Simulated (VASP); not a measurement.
# P (R-3m) in VASP: settings compared, part 4 of 4

VASP 6.6.1. The steps go on from the part before.

## 6. Relaxation of cell and atoms, LDA

This run uses another cell than the first one, of 16.14 Å³/atom.

Contents of INCAR:

```
PREC = Accurate
ENCUT = 500
EDIFF = 1E-7
ISMEAR = -1
SIGMA = 0.05
LREAL = False
LASPH = True
NELM = 120
ALGO = Normal
ISIF = 3
LWAVE = False
LCHARG = False
IBRION = 2
NSW = 80
EDIFFG = -0.03
GGA_COMPAT = False
NELMIN = 4
```

Contents of KPOINTS:

```
regular mesh
0
Gamma
  8 8 8
```

Contents of POSCAR:

```
P
1.0
    1.7257251800      0.9963479000      3.1296800100
   -1.7257251800      0.9963479000      3.1296800100
    0.0000000000     -1.9926957900      3.1296800100
P
2
Direct
    0.2270802500      0.2270802500      0.2270802500
    0.7729197500      0.7729197500      0.7729197500
```

Potentials or basis: VASP PAW LDA potentials, release 64 (P).

Run with:

```sh
$ cat potpaw_LDA.64/P/POTCAR > POTCAR
$ mpirun -np 1 vasp_std > vasp.out
```

OUTCAR:

```text
PREC = Accurate
   ENCUT = 500
   EDIFF = 1E-7
   ISMEAR = -1
   LREAL = False
   LASPH = True
   NELM = 120
   ISIF = 3
   IBRION = 2
   NSW = 80
   EDIFFG = -0.03
   NELMIN = 4

 ion  position               nearest neighbor table
   1  0.227  0.227  0.227-   2 2.29   2 2.29   2 2.29   2 2.82   2 2.82   2 2.82
   2  0.773  0.773  0.773-   1 2.29   1 2.29   1 2.29   1 2.82   1 2.82   1 2.82

  LATTYP: Found a trigonal (rhomboedric) cell.
 ALAT       =     3.7102201417
 COS(alpha) =     0.5673129373

  Lattice vectors:

 A1 = (   1.7257251800,   0.9963479000,   3.1296800100)
 A2 = (  -1.7257251800,   0.9963479000,   3.1296800100)
 A3 = (   0.0000000000,  -1.9926957900,   3.1296800100)

Analysis of symmetry for initial positions (statically):
=====================================================================
 Subroutine PRICEL returns:
 Original cell was already a primitive cell.

 Routine SETGRP: Setting up the symmetry group for a
 trigonal (rhombohedral) supercell.

 Subroutine GETGRP returns: Found 12 space group operations
 (whereof 12 operations were pure point group operations)
 out of a pool of 12 trial point group operations.

The static configuration has the point symmetry D_3d.

Analysis of symmetry for dynamics (positions and initial velocities):
=====================================================================
 Subroutine PRICEL returns:
 Original cell was already a primitive cell.

 Routine SETGRP: Setting up the symmetry group for a
 trigonal (rhombohedral) supercell.

 Subroutine GETGRP returns: Found 12 space group operations
 (whereof 12 operations were pure point group operations)
 out of a pool of 12 trial point group operations.

The dynamic configuration has the point symmetry D_3d.

 Subroutine INISYM returns: Found 12 space group operations
 (whereof 12 operations are pure point group operations),
 and found     1 'primitive' translations

----------------------------------------------------------------------------------------

                                     Primitive cell

  volume of cell :      32.2875

  direct lattice vectors                    reciprocal lattice vectors
     1.725725180  0.996347900  3.129680010     0.289733270  0.167277582  0.106507161
    -1.725725180  0.996347900  3.129680010    -0.289733270  0.167277582  0.106507161
     0.000000000 -1.992695790  3.129680010     0.000000000 -0.334555163  0.106507162

  length of vectors
     3.710220142  3.710220142  3.710220139     0.351099605  0.351099605  0.351099605

  position of ions in fractional coordinates (direct lattice)
     0.227080250  0.227080250  0.227080250
     0.772919750  0.772919750  0.772919750

  ion indices of the primitive-cell ions
   primitive index   ion index
                 1           1
                 2           2

----------------------------------------------------------------------------------------

 KPOINTS: regular mesh

Automatic generation of k-mesh.
 Grid dimensions read from file:
 generate k-points for:    8    8    8

 Generating k-lattice:

  Cartesian coordinates                     Fractional coordinates (reciprocal lattice)
     0.036216659  0.020909698  0.013313395     0.125000000  0.000000000  0.000000000
    -0.036216659  0.020909698  0.013313395     0.000000000  0.125000000  0.000000000
     0.000000000 -0.041819395  0.013313395     0.000000000  0.000000000  0.125000000

  Length of vectors
     0.043887451  0.043887451  0.043887451

  Shift w.r.t. Gamma in fractional coordinates (k-lattice)
[... 36 lines left out ...]
   total plane-waves  NPLWV =  21952
   dimension x,y,z NGX =    28 NGY =   28 NGZ =   28
   dimension x,y,z NGXF=    56 NGYF=   56 NGZF=   56
   ions per type =               2
   NGX,Y,Z   is equivalent  to a cutoff of  12.55, 12.55, 12.55 a.u.
   NGXF,Y,Z  is equivalent  to a cutoff of  25.09, 25.09, 25.09 a.u.
 SYSTEM =  unknown system
   PREC   = accura    normal or accurate (medium, high low for compatibility)
   ISTART =      0    job   : 0-new  1-cont  2-samecut
   ICHARG =      2    charge: 1-file 2-atom 10-const
   ISPIN  =      1    spin polarized calculation?
   LNONCOLLINEAR =      F non collinear calculations
   LSORBIT =      F    spin-orbit coupling
   LASPH  =      T    aspherical Exc in radial PAW
   ENCUT  =  500.0 eV  36.75 Ry    6.06 a.u.   6.76  6.76  6.76*2*pi/ulx,y,z
   NELM   =    120;   NELMIN=  4; NELMDL= -5     # of ELM steps
   EDIFF  = 0.1E-06   stopping-criterion for ELM
   LREAL  =      F    real-space projection
   EDIFFG = -.3E-01   stopping-criterion for IOM
   NSW    =     80    number of steps for IOM
   IBRION =      2    ionic relax: 0-MD 1-quasi-New 2-CG
   NFREE  =      1    steps in history (QN), initial steepest desc. (CG)
   ISIF   =      3    stress and relaxation
   ISYM   =      2    0-nonsym 1-usesym 2-fastsym
   POTIM  = 0.5000    time-step for ionic-motion
   TEBEG  =    0.0;   TEEND  =   0.0 temperature during run
   PSTRESS=    0.0 pullay stress
   NELECT =      10.0000    total number of electrons
   NUPDOWN=      -1.0000    fix difference up-down
   EMIN   =  10.00;   EMAX   =-10.00  energy-range for DOS
   EFERMI =   0.00;   METHOD = LEGACY
   ISMEAR =    -1;   SIGMA  =   0.05  broadening in eV -4-tet -1-fermi 0-gaus
   EFERMI_NEDOS =   21; number of points for ismear=-14 and -15
   IALGO  =     38    algorithm
   IMIX   =      4    mixing-type and parameters
     AMIX     =   0.40;   BMIX     =  1.00
     AMIX_MAG =   1.60;   BMIX_MAG =  1.00
  volume/ion in A,a.u.               =      16.14       108.94
  Fermi-wavevector in a.u.,A,eV,Ry     =   1.107636  2.093128 16.692396  1.226857
  Thomas-Fermi vector in A             =   2.244152
   LORBIT       =      0    0 simple, 1 ext, 2 COOP (PROOUT), +10 PAW based schemes
   GGA     = CA    functional components
   LHFCALC =     F    Hartree Fock is set to
   AEXX    =    0.0000 exact exchange contribution
   IVDW    =     0    specifies the selected vdW correction
   LEPSILON=     F    determine dielectric tensor
   LRPA    =     F    only Hartree local field effects (RPA)
 conjugate gradient relaxation of ions
 non-spin polarized calculation
  energy-cutoff  :      500.00
  volume of cell :       32.29
 maximum number of plane-waves:       834
   NGX = 13   NGY = 13   NGZ = 13

--------------------------------------- Ionic step        1  -------------------------------------------

 number of electron      10.0000000 magnetization

 Free energy of the ion-electron system (eV)
  ---------------------------------------------------
  ext. energy  EPLUGINS =         0.00000000
  ---------------------------------------------------
  free energy    TOTEN  =       -12.10513105 eV

  energy without entropy =      -12.10112264  energy(sigma->0) =      -12.10312684

------------------------ aborting loop because EDIFF is reached ----------------------------------------

  FORCE on cell =-STRESS in cart. coord.  units (eV):
  Direction    XX          YY          ZZ          XY          YZ          ZX
  --------------------------------------------------------------------------------------
  -------------------------------------------------------------------------------------
  Total       -0.5503789     -0.5503789     -0.7188004      0.0000000     -0.0000000      0.0000000
  in kB      -27.3110562    -27.3110562    -35.6685158      0.0000000     -0.0000000      0.0000000
  external PRESSURE =     -30.0968761 kB  Pullay stress =       0.0000000 kB
[... 131 lines left out ...]
--------------------------------------- Ionic step        5  -------------------------------------------

 number of electron       9.9999999 magnetization

 E-fermi :  10.0439     XC(G=0): -11.3105

 val. band max:       10.0066979431   @ k =   0.5000   0.5000   0.0000
 cond. band min:      10.1096865258   @ k =  -0.1250   0.5000   0.1250
 fundamental gap:      0.1029885827
 Fermi energy:        10.0438751394

 k-point     1 :       0.0000    0.0000    0.0000
  band No.  band energies     occupation
      1      -7.0699      2.00000
      2       6.7785      2.00000
      3       7.3291      2.00000
      4       7.3291      2.00000
      5       7.4101      2.00000
      6      12.0433      0.00000
      7      13.2051      0.00000
      8      13.2051      0.00000
      9      15.5601      0.00000
[... 419 lines left out ...]
--------------------------------------- Ionic step        9  -------------------------------------------

 number of electron       9.9999999 magnetization

 Free energy of the ion-electron system (eV)
  ---------------------------------------------------
  ext. energy  EPLUGINS =         0.00000000
  ---------------------------------------------------
  free energy    TOTEN  =       -12.14050756 eV

  energy without entropy =      -12.13577425  energy(sigma->0) =      -12.13814090

 E-fermi :   9.8670     XC(G=0): -11.2548

 val. band max:        9.8195703025   @ k =  -0.3750   0.1250  -0.0000
 cond. band min:       9.8715072853   @ k =   0.5000   0.5000   0.0000
 fundamental gap:      0.0519369828
 Fermi energy:         9.8669504585

 k-point     1 :       0.0000    0.0000    0.0000
  band No.  band energies     occupation
      1      -7.1182      2.00000
      2       6.7788      2.00000
      3       7.0820      2.00000
      4       7.0820      2.00000
      5       7.1914      2.00000
      6      11.8397      0.00000
      7      12.9888      0.00000
      8      12.9888      0.00000
      9      15.3142      0.00000
[... 305 lines left out ...]
  FREE ENERGIE OF THE ION-ELECTRON SYSTEM (eV)
  ---------------------------------------------------
  free  energy   TOTEN  =       -12.1405075560 eV

  energy  without entropy=      -12.1357742478  energy(sigma->0) =      -12.13814090

 reached required accuracy - stopping structural energy minimisation
```

OSZICAR:

```text
N       E                     dE             d eps       ncg     rms          rms(c)
DAV:   1     0.209233745402E+02    0.20923E+02   -0.46065E+03  1170   0.932E+02
DAV:   2    -0.112208540486E+02   -0.32144E+02   -0.31427E+02  1742   0.125E+02
[... 67 lines left out ...]
   8 F= -.12140343E+02 E0= -.12138239E+02  d E =-.427437E-03
       N       E                     dE             d eps       ncg     rms          rms(c)
DAV:   1    -0.121406045892E+02   -0.26166E-03   -0.12972E-02  1208   0.768E-01    0.579E-02
DAV:   2    -0.121405324679E+02    0.72121E-04   -0.44526E-04  1579   0.168E-01    0.326E-02
DAV:   3    -0.121405074208E+02    0.25047E-04   -0.99583E-05  1556   0.658E-02    0.100E-02
DAV:   4    -0.121405076164E+02   -0.19561E-06   -0.92007E-06  1361   0.251E-02    0.566E-03
DAV:   5    -0.121405075560E+02    0.60373E-07   -0.34960E-07  1448   0.431E-03
   9 F= -.12140508E+02 E0= -.12138141E+02  d E =-.592120E-03
```

It took 75 s on 1 thread of Intel Xeon 8481C, shared host; peak memory 0.14 GiB.

What came out:

```
Free energy                           : -12.1405 eV
Relaxed volume                        : 14.93 Å³/atom
Relaxed cell                          : a = 3.561 Å, b = 3.561 Å, c = 3.561 Å, α = 57.16°, β = 57.16°, γ = 57.16°
Space group after relaxing (to 0.1 Å) : R-3m (No. 166)
Energy gained by relaxing             : 17.7 meV/atom
Ionic steps                           : 9
Pressure after relaxing               : 0.0 GPa
Largest force after relaxing          : 0.015 eV/Å
Band gap on the k mesh                : zero (bands 5 and 6 overlap by 1.04 eV)
```

Forces on the atoms (eV/Å):
```
P    0.000  0.000  0.015
P    0.000  0.000 -0.015
```

Step by step:
```
step  energy change (eV)  largest force (eV/Å)  pressure (GPa)  volume (Å³)
   1              0.0000                0.1180           -3.01        32.29
   2             -0.0164                0.3486           -0.02        30.89
   3             -0.0169                0.3927            0.76        30.58
   4             -0.0292                0.2086            1.09        30.00
   5             -0.0322                0.0544            1.61        29.47
   6             -0.0333                0.1084           -1.38        30.17
   7             -0.0348                0.0364           -0.11        29.87
   8             -0.0352                0.0103           -0.07        29.86
   9             -0.0354                0.0147           -0.02        29.85
```

Final structure:
```
P
1.0
     1.70376    0.98367    2.96878
    -1.70376    0.98367    2.96878
     0.00000   -1.96734    2.96878
P
2
Direct
  0.23257 0.23257 0.23257
  0.76743 0.76743 0.76743
```

Levels at points of the mesh, in eV from the Fermi level:
| k point | band 3 | band 4 | band 5 | band 6 | band 7 | band 8 |
| --- | --- | --- | --- | --- | --- | --- |
| (0.00, 0.00, 0.00) | -2.78 | -2.78 | -2.68 | 1.97 | 3.12 | 3.12 |
| (0.50, 0.00, 0.00) | -3.44 | -3.06 | -1.04 | -0.12 | 0.18 | 0.59 |
| (0.50, 0.50, 0.00) | -7.28 | -5.76 | -5.64 | 0.00 | 6.83 | 7.69 |
| (0.50, 0.50, 0.50) | -2.63 | -2.63 | -0.58 | -0.58 | 0.43 | 2.20 |

## 7. Overview

```tsv
task	level	potentials or basis	cell	gap on the mesh (eV)	pressure (GPa)	relaxed volume (Å³/atom)	largest force (eV/Å)
single point	PBEsol	VASP PAW PBE potentials, release 64 (P)	a = 3.568 Å, angles 57.4°, 2 atoms, atomic positions A	none	0.1	-	0.03
relaxation of cell and atoms	PBEsol	VASP PAW PBE potentials, release 64 (P)	relaxed from a = 3.710 Å, angles 55.4°, 2 atoms, atomic positions B	none	-0.1	15.13	0.02
single point	LDA	VASP PAW LDA potentials, release 64 (P)	a = 3.552 Å, angles 57.4°, 2 atoms, atomic positions C	none	-0.2	-	0.04
relaxation of cell and atoms	BLYP+D3(BJ)	VASP PAW PBE potentials, release 64 (P)	relaxed from a = 3.710 Å, angles 55.4°, 2 atoms, atomic positions B	none	-0.1	16.21	-
relaxation of cell and atoms	LDA	VASP PAW LDA potentials, release 64 (P)	relaxed from a = 3.710 Å, angles 55.4°, 2 atoms, atomic positions B	none	0.0	14.93	0.01
```

Alike in all rows: no spin polarisation; k mesh 8 × 8 × 8; cutoff (eV) 500; smearing fermi-dirac 0.05 eV.

Caveats: the PAW data sets were made with another functional, which shifts forces and pressure a little (at least some runs).

Total energies depend on the potentials used, so only differences within one code and one set of settings carry meaning.

The gap in the log of VASP goes by the Fermi energy; the results here count the filled bands.